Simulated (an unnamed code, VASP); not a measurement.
# KBr in VASP and in the unnamed code

```
K Br
1.0
     3.73426    0.00000    0.00000
     0.00000    3.73426    0.00000
     0.00000    0.00000    7.46852
K Br
2 2
Cartesian
  0.0000 0.0000 0.0000
  0.0000 0.0000 3.7343
  1.5413 1.8671 1.8671
  2.1930 1.8671 5.6014
```

Change from the starting cell: mode 4 frozen in at -0.334 Å, equal normal strain along x, y and z -0.0250.

Alike in both runs: task single point; functional LDA; k mesh 6 × 6 × 4; occupations gaussian, width 0.05 eV; no spin polarisation.

|  | VASP | unnamed code |
| --- | --- | --- |
| version | VASP 6.6.1 | unnamed code |
| potentials or method | VASP PAW LDA potentials, release 64 (K_sv, Br) | scalar-relativistic, plane waves, PAW |
| plane-wave cutoff (eV) | 520 | 420 |
| valence electrons in the cell | 32 | 32 |

VASP gave:

```
gap on the k mesh at the Fermi level (eV)                     : 4.35
least direct gap on the mesh (eV)                             : 4.61
pressure (GPa)                                                : 3.5
traceless stress, the component that is largest in VASP (GPa) : -0.52
rms of the force components (eV/Å)                            : 0.217
```

Q: Estimate the unnamed code's values.

A: gap on the k mesh at the Fermi level (eV): 4.34; least direct gap on the mesh (eV): 4.60; pressure (GPa): 3.3; traceless stress, the component that is largest in VASP (GPa): -0.49; rms of the force components (eV/Å): 0.211.

LDA's correlation is that of Perdew and Zunger in VASP and of Perdew and Wang (1992) in the unnamed code. Atom by atom the forces differ by 0.006 eV/Å (rms over components).

Time and hardware:

- unnamed code: 5 s of wall time on 1 thread of an Arm Neoverse V1, started by `dft run input.yaml --threads 1 --pin off --max-ram 2048MiB --backend cpu --events-out ev --progress --plain --runs-dir out`.

Each run was timed once on a host shared with other jobs, which can slow it. A run may also have computed things that aren't shown. The unnamed code was a development build. These times show the scale of the cost.
